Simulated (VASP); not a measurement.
C:

```
C
1.0
     1.25118   -2.16711    0.00000
     1.25118    2.16711    0.00000
     0.00000    0.00000    6.95852
C
4
Cartesian
  0.0000 0.0000 1.7396
  0.0000 0.0000 5.2189
  1.2512 0.7224 1.7396
  1.2512 -0.7224 5.2189
```

```yaml
Program: VASP 6.6.1
Task: relaxation of cell and atoms
Functional: PBE
Dispersion: D3(BJ)
Potentials_or_basis: VASP PAW PBE potentials, release 64 (C)
Cutoff: 600 eV
k_mesh: 9 × 9 × 3
Occupations: fermi-dirac, width 0.1 eV
Spin: no spin polarisation
```

At the start: pressure -11.9 GPa; volume 9.43 Å³/atom.

**Question.** Where does the relaxation end?

**Answer.** Over 12 steps the energy falls by 17.4 meV/atom and the volume is 8.75 Å³/atom (-7.3 %); space group P6_3/mmc (No. 194, to 0.1 Å) before and after.

Step by step:
| step | energy change (eV) | largest force (eV/Å) | pressure (GPa) | volume (Å³) |
| --- | --- | --- | --- | --- |
| 1 | 0.0000 | 0.0000 | -11.93 | 37.74 |
| 2 | 0.3269 | 0.0000 | 34.77 | 34.00 |
| 3 | -0.0613 | 0.0000 | -0.99 | 36.65 |
| 4 | -0.0614 | 0.0000 | -0.49 | 36.60 |
| 5 | -0.0614 | 0.0000 | -0.24 | 36.58 |
| 6 | -0.0624 | 0.0000 | -0.20 | 36.46 |
| 7 | -0.0651 | 0.0000 | -0.09 | 36.09 |
| 8 | -0.0687 | 0.0000 | 0.18 | 35.35 |
| 9 | -0.0653 | 0.0000 | 0.94 | 33.87 |
| 10 | -0.0694 | 0.0000 | 0.35 | 34.96 |
| 11 | -0.0649 | 0.0000 | -3.44 | 35.22 |
| 12 | -0.0694 | 0.0000 | -0.04 | 34.98 |

Final structure:
```
CELL_PARAMETERS angstrom
1.23267 -2.13505 0.00000
1.23267 2.13505 0.00000
0.00000 0.00000 6.64614
ATOMIC_POSITIONS crystal
C 0.00000 0.00000 0.25000
C 0.00000 0.00000 0.75000
C 0.33333 0.66667 0.25000
C 0.66667 0.33333 0.75000
```

The PBE+D3(BJ) cell relaxation behind this (4 atoms in its input) took 92 s on one MPI rank of Intel Xeon 8481C. Command: `mpirun -np 1 vasp_std > vasp.out`. The host was shared, so the time is rough.
